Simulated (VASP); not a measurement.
# Sr3ZnGa2 (P6/mmm) in VASP: further runs, part 2 of 2

VASP 6.6.1. Earlier steps stand in the parts before.

### 3 Single point, PBE

This run uses another cell than the first one, of 43.79 Å³/atom.

INCAR reads:

```
SYSTEM = Sr3ZnGa2
PREC     = Accurate       ! precision mode
ENCUT    = 520            ! plane-wave cutoff, eV
EDIFF    = 1E-6           ! SCF threshold, eV
ISMEAR   = 0              ! smearing method
SIGMA    = 0.1            ! smearing width, eV
LREAL    = .False.        ! projectors in reciprocal space
LASPH    = .True.         ! aspherical terms in the spheres
NELM     = 60             ! most SCF steps
ALGO     = Fast           ! electronic algorithm
ISIF     = 2              ! what is computed and relaxed
LWAVE    = .False.        ! write WAVECAR
LCHARG   = .True.         ! write CHGCAR
GGA      = PE             ! functional
LELF     = .True.         ! ELF
LVHAR    = .True.       
NBANDS   = 43             ! bands
```

KPOINTS reads:

```
Automatic mesh
0
Gamma
  6 6 8
  0 0 0
```

POSCAR reads:

```
Sr3ZnGa2
1.0
    8.6757990080      0.0000000000      0.0000000000
   -4.3378995040      7.5134623390      0.0000000000
    0.0000000000      0.0000000000      4.0308316219
Sr Zn Ga
3 1 2
Direct
    0.5000000000      0.0000000000      0.5000000000
    0.5000000000      0.5000000000      0.5000000000
    0.0000000000      0.5000000000      0.5000000000
    0.0000000000      0.0000000000      0.0000000000
    0.3333333333      0.6666666667      0.0000000000
    0.6666666667      0.3333333333      0.0000000000
```

Potentials or basis: VASP PAW PBE potentials, release 64 (Sr_sv, Zn, Ga_d).

Started as:

```console
$ cat potpaw_PBE.64/Sr_sv/POTCAR potpaw_PBE.64/Zn/POTCAR potpaw_PBE.64/Ga_d/POTCAR > POTCAR
$ mpirun -np 1 vasp_std > vasp.out
```

OUTCAR:

```text
SYSTEM = Sr3ZnGa2
   PREC = Accurate
   ENCUT = 520
   EDIFF = 1E-6
   ISMEAR = 0
   LREAL = .False.
   LASPH = .True.
   NELM = 60
   ISIF = 2
   GGA = PE

 ion  position               nearest neighbor table
   1  0.500  0.000  0.500-   5 3.21   6 3.21   5 3.21   6 3.21   2 4.34   3 4.34   2 4.34   3 4.34

   2  0.500  0.500  0.500-   5 3.21   6 3.21   5 3.21   6 3.21   1 4.34   1 4.34   3 4.34   3 4.34

   3  0.000  0.500  0.500-   5 3.21   6 3.21   5 3.21   6 3.21   1 4.34   1 4.34   2 4.34   2 4.34

   4  0.000  0.000  0.000-
   5  0.333  0.667  0.000-   1 3.21   1 3.21   3 3.21   3 3.21   2 3.21   2 3.21
   6  0.667  0.333  0.000-   1 3.21   1 3.21   3 3.21   3 3.21   2 3.21   2 3.21

  LATTYP: Found a hexagonal cell.
 ALAT       =     8.6757990080
 C/A-ratio  =     0.4646063859

  Lattice vectors:

 A1 = (   8.6757990080,   0.0000000000,   0.0000000000)
 A2 = (  -4.3378995040,   7.5134623390,   0.0000000000)
 A3 = (   0.0000000000,   0.0000000000,   4.0308316219)

Analysis of symmetry for initial positions (statically):
=====================================================================
 Subroutine PRICEL returns:
 Original cell was already a primitive cell.

 Routine SETGRP: Setting up the symmetry group for a
 hexagonal supercell.

 Subroutine GETGRP returns: Found 24 space group operations
 (whereof 24 operations were pure point group operations)
 out of a pool of 24 trial point group operations.

The static configuration has the point symmetry D_6h.

Analysis of symmetry for dynamics (positions and initial velocities):
=====================================================================
 Subroutine PRICEL returns:
 Original cell was already a primitive cell.

 Routine SETGRP: Setting up the symmetry group for a
 hexagonal supercell.

 Subroutine GETGRP returns: Found 24 space group operations
 (whereof 24 operations were pure point group operations)
 out of a pool of 24 trial point group operations.
[... 131 lines left out ...]
  Fermi-wavevector in a.u.,A,eV,Ry     =   1.043269  1.971493 14.808725  1.088411
  Thomas-Fermi vector in A             =   2.177971
   LORBIT       =      0    0 simple, 1 ext, 2 COOP (PROOUT), +10 PAW based schemes
   GGA     = PE    functional components
   LHFCALC =     F    Hartree Fock is set to
   AEXX    =    0.0000 exact exchange contribution
   IVDW    =     0    specifies the selected vdW correction
   LEPSILON=     F    determine dielectric tensor
   LRPA    =     F    only Hartree local field effects (RPA)
 non-spin polarized calculation
 RMM-DIIS sequential band-by-band and
 Gauss-broadening in eV      SIGMA  =   0.10
  energy-cutoff  :      520.00
  volume of cell :      262.75
 maximum number of plane-waves:      7116
 NGX is ok and might be reduce to    70

 number of electron      68.0000000 magnetization

 Free energy of the ion-electron system (eV)
  ---------------------------------------------------
  ext. energy  EPLUGINS =         0.00000000
  ---------------------------------------------------
  free energy    TOTEN  =       -10.99718197 eV

  energy without entropy =      -10.94080229  energy(sigma->0) =      -10.96899213

 E-fermi :   1.0224     XC(G=0):  -7.4462

 val. band max:        1.0132558678   @ k =   0.3333   0.1667   0.5000
 cond. band min:       1.0234076608   @ k =   0.5000  -0.0000   0.2500
 fundamental gap:      0.0101517930
 Fermi energy:         1.0223694000

 k-point     1 :       0.0000    0.0000    0.0000
  band No.  band energies     occupation
      1     -34.9800      2.00000
      2     -34.9737      2.00000
      3     -34.9737      2.00000
      4     -17.0958      2.00000
      5     -17.0958      2.00000
      6     -17.0564      2.00000
[... 1093 lines left out ...]
     42       3.6619      0.00000
     43       3.8350      0.00000

 [... further k-points ...]

------------------------ aborting loop because EDIFF is reached ----------------------------------------

  FORCE on cell =-STRESS in cart. coord.  units (eV):
  Direction    XX          YY          ZZ          XY          YZ          ZX
  --------------------------------------------------------------------------------------
  -------------------------------------------------------------------------------------
  Total        0.1293398      0.1293398      0.1042262      0.0000000      0.0000000     -0.0000000
  in kB        0.7886760      0.7886760      0.6355408      0.0000000      0.0000000     -0.0000000
  external PRESSURE =       0.7376309 kB  Pullay stress =       0.0000000 kB

 VOLUME and BASIS-vectors are now :
 -----------------------------------------------------------------------------
  energy-cutoff  :      520.00
  volume of cell :      262.75
      direct lattice vectors                 reciprocal lattice vectors
     8.675799008  0.000000000  0.000000000     0.115263159  0.066547216  0.000000000
    -4.337899504  7.513462339  0.000000000     0.000000000  0.133094432  0.000000000
     0.000000000  0.000000000  4.030831622     0.000000000  0.000000000  0.248087763

 POSITION                                       TOTAL-FORCE (eV/Angst)
 -----------------------------------------------------------------------------------
      4.33790      0.00000      2.01542        -0.000000      0.000000      0.000000
      2.16895      3.75673      2.01542        -0.000000      0.000000      0.000000
     -2.16895      3.75673      2.01542        -0.000000      0.000000      0.000000
      0.00000      0.00000      0.00000        -0.000000      0.000000      0.000000
     -0.00000      5.00897      0.00000        -0.000000      0.000000     -0.000000
      4.33790      2.50449      0.00000         0.000000      0.000000      0.000000
 -----------------------------------------------------------------------------------
    total drift:                                0.000000     -0.000000     -0.000000

  FREE ENERGIE OF THE ION-ELECTRON SYSTEM (eV)
  ---------------------------------------------------
  free  energy   TOTEN  =       -10.9971819728 eV

  energy  without entropy=      -10.9408022874  energy(sigma->0) =      -10.96899213
```

OSZICAR:

```text
N       E                     dE             d eps       ncg     rms          rms(c)
DAV:   1     0.642297291557E+03    0.64230E+03   -0.30864E+04  3034   0.173E+03
DAV:   2     0.814999375324E+02   -0.56080E+03   -0.54190E+03  3390   0.459E+02
DAV:   3    -0.533682065829E+01   -0.86837E+02   -0.85868E+02  3930   0.164E+02
[... 30 lines left out ...]
RMM:  34    -0.109971766428E+02   -0.19653E-05   -0.17696E-05  3604   0.175E-02    0.435E-04
RMM:  35    -0.109971782940E+02   -0.16512E-05   -0.15616E-05  3509   0.161E-02    0.319E-04
RMM:  36    -0.109971797181E+02   -0.14240E-05   -0.12774E-05  3444   0.148E-02    0.106E-04
RMM:  37    -0.109971809950E+02   -0.12770E-05   -0.11930E-05  3307   0.137E-02    0.148E-04
RMM:  38    -0.109971819728E+02   -0.97772E-06   -0.95997E-06  3151   0.127E-02
   1 F= -.10997182E+02 E0= -.10968992E+02  d E =-.563797E-01
```

stdout:

```text
POSCAR found type information on POSCAR SrZnGa
 POSCAR found :  3 types and       6 ions
 scaLAPACK will be used
 LDA part: xc-table for (Slater+PW92), standard interpolation
 POSCAR, INCAR and KPOINTS ok, starting setup
 FFT: planning ... GRIDC
 FFT: planning ... GRID_SOFT
 FFT: planning ... GRID
 WAVECAR not read
 entering main loop
WARNING in EDDRMM: call to ZHEGV failed, returncode =   8  4     30
WARNING in EDDRMM: call to ZHEGV failed, returncode =   8  4     19
WARNING in EDDRMM: call to ZHEGV failed, returncode =   8  4     29
WARNING in EDDRMM: call to ZHEGV failed, returncode =   8  4     28
WARNING in EDDRMM: call to ZHEGV failed, returncode =   6  3     25
WARNING in EDDRMM: call to ZHEGV failed, returncode =   8  4     19
WARNING in EDDRMM: call to ZHEGV failed, returncode =   6  3     16
WARNING in EDDRMM: call to ZHEGV failed, returncode =   6  3     23
WARNING in EDDRMM: call to ZHEGV failed, returncode =   8  4     25
WARNING in EDDRMM: call to ZHEGV failed, returncode =   6  3     24
WARNING in EDDRMM: call to ZHEGV failed, returncode =   6  3     29
WARNING in EDDRMM: call to ZHEGV failed, returncode =   8  4     40
WARNING in EDDRMM: call to ZHEGV failed, returncode =   6  3     36
WARNING in EDDRMM: call to ZHEGV failed, returncode =   6  3     32
WARNING in EDDRMM: call to ZHEGV failed, returncode =   6  3     26
```

Wall time 19 min (1 thread of AMD EPYC 9R45 (Zen 5), shared host); peak memory 0.6 GiB.

Results:

| Item | Value |
| --- | --- |
| Free energy | -10.9972 eV |
| Pressure | 0.1 GPa |
| Band gap on the k mesh | zero (bands 34 and 35 overlap by 0.52 eV) |

Levels at points of the mesh, in eV from the Fermi level:
```tsv
k point	band 31	band 32	band 33	band 34	band 35	band 36	band 37	band 38
(0.00, 0.00, 0.00)	-1.71	-1.71	-0.35	-0.35	0.98	1.09	1.62	1.62
(0.50, 0.00, 0.00)	-1.81	-0.80	-0.77	0.12	0.59	0.87	1.41	1.47
(0.00, 0.00, 0.50)	-2.07	-0.53	-0.53	-0.46	0.25	0.49	0.49	1.52
(0.50, 0.00, 0.50)	-1.83	-1.27	-0.18	-0.07	0.08	0.19	0.37	1.78
```

### 4 Single point, PBE

This run uses another cell than the first one, of 43.95 Å³/atom.

INCAR reads:

```
PREC = Accurate
ENCUT = 520
EDIFF = 1E-7
ISMEAR = 0
SIGMA = 0.1
LREAL = F
LASPH = T
NELM = 80
ALGO = Fast
ISIF = 2
LWAVE = F
LCHARG = F
GGA = PE
NBANDS = 43
```

KPOINTS reads:

```
regular mesh
0
Gamma
  6 6 10
```

POSCAR: that of step 3 with these lines changed.

```diff
@@ -2,5 +2,5 @@
 1.0
-    8.6757990080      0.0000000000      0.0000000000
-   -4.3378995040      7.5134623390      0.0000000000
-    0.0000000000      0.0000000000      4.0308316219
+    8.7845788115      0.0000000000      0.0000000000
+   -4.3922894057      7.6076684123      0.0000000000
+    0.0000000000      0.0000000000      3.9459395554
 Sr Zn Ga
```

Started as:

```console
$ cat potpaw_PBE.64/Sr_sv/POTCAR potpaw_PBE.64/Zn/POTCAR potpaw_PBE.64/Ga_d/POTCAR > POTCAR
$ mpirun -np 1 vasp_std > vasp.out
```

Run time: 36 min. Hardware: 1 thread of AMD EPYC 9R45 (Zen 5), shared host; peak memory 0.66 GiB.

It converged, with:

| Item | Value |
| --- | --- |
| Free energy | -11.0037 eV |
| Pressure | 0.0 GPa |
| Band gap on the k mesh | zero (bands 34 and 35 overlap by 0.52 eV) |

Levels at points of the mesh, in eV from the Fermi level:
```
           k point  band 32  band 33  band 34  band 35  band 36  band 37
(0.00, 0.00, 0.00)    -1.74    -0.37    -0.37     0.91     1.37     1.58
(0.50, 0.00, 0.00)    -0.86    -0.80     0.07     0.55     0.83     1.40
(0.00, 0.00, 0.50)    -0.52    -0.52    -0.49     0.31     0.56     0.56
(0.50, 0.00, 0.50)    -1.25    -0.11    -0.10     0.09     0.19     0.42
```

### 5 Overview

| task | cell | k mesh | cutoff (eV) | gap on the mesh (eV) | pressure (GPa) |
| --- | --- | --- | --- | --- | --- |
| relaxation of cell and atoms | relaxed from a = 6.494, b = 6.494, c = 3.954 Å, angles 90.0, 90.0, 120.0°, 6 atoms | 3 × 3 × 4 | 600 | none | -0.1 |
| single point | a = 8.676, b = 8.676, c = 4.031 Å, angles 90.0, 90.0, 120.0°, 6 atoms | 6 × 6 × 8 | 520 | none | 0.1 |
| single point | a = 8.785, b = 8.785, c = 3.946 Å, angles 90.0, 90.0, 120.0°, 6 atoms | 6 × 6 × 10 | 520 | none | 0.0 |

Alike in all rows: level PBE; potentials or basis VASP PAW PBE potentials, release 64 (Sr_sv, Zn, Ga_d); no spin polarisation; smearing gaussian 0.1 eV.

Caveats: some runs use coarse meshes; the volume moved by over 15 % at a fixed basis, so the end points are rough (at least some runs).

Absolute energies hang on the potentials; compare differences alone.

The gap in the log of VASP goes by the Fermi energy; the results here count the filled bands.